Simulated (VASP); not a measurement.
Wanted: the native input for a VASP 6.6.1 run.

| Quantity | Value |
| --- | --- |
| Task | single point |
| Functional | PBE |
| Potentials or basis | VASP PAW PBE potentials, release 64 (W_sv, Br) |
| Cutoff | 500 eV |
| k mesh | 4 × 4 × 4 |
| Occupations | gaussian, width 0.2 eV |
| Spin | no spin polarisation |
| Dipole correction | no |
| Further INCAR settings | ALGO = Normal; EDIFF = 1e-06; NBANDS = 32 |

The structure of W3Br lies in POSCAR:

```
W3Br
1.0
    4.6191795669      0.0000000000      0.0000000000
    0.0000000000      4.6191795669      0.0000000000
    0.0000000000      0.0000000000      4.6191795669
W Br
3 1
Direct
    0.0000000000      0.5000000000      0.5000000000
    0.5000000000      0.0000000000      0.5000000000
    0.5000000000      0.5000000000      0.0000000000
    0.5000000000      0.5000000000      0.5000000000
```

The cell was generated, and may not be a known phase.

The input as run:

INCAR

```
SYSTEM = W3Br
  PREC = Accurate
  ENCUT = 500
  EDIFF = 1E-6
  ISMEAR = 0
  SIGMA = 0.2
  LREAL = .False.
  LASPH = .True.
  NELM = 120
  ALGO = Normal
  ISIF = 2
  LWAVE = .False.
  LCHARG = .False.
  GGA = PE
  NBANDS = 32
  GGA_COMPAT = .False.
```

KPOINTS

```
regular mesh
0
Gamma
  4 4 4
  0 0 0
```

Potentials or basis: VASP PAW PBE potentials, release 64 (W_sv, Br).

Command:

```bash
$ cat potpaw_PBE.64/W_sv/POTCAR potpaw_PBE.64/Br/POTCAR > POTCAR
$ mpirun -np 1 vasp_std > vasp.out
```

Results of the run:

```json
{"Pressure": "0.2 GPa", "Band gap on the k mesh": "zero (an odd number of electrons rules out a gap without spin polarisation)"}
```

Caveat: spin-orbit coupling is left out, which moves the levels of the heavy elements.

It took 29 s on 1 thread of Intel Xeon 8481C, on a shared host, peak memory 0.21 GiB.
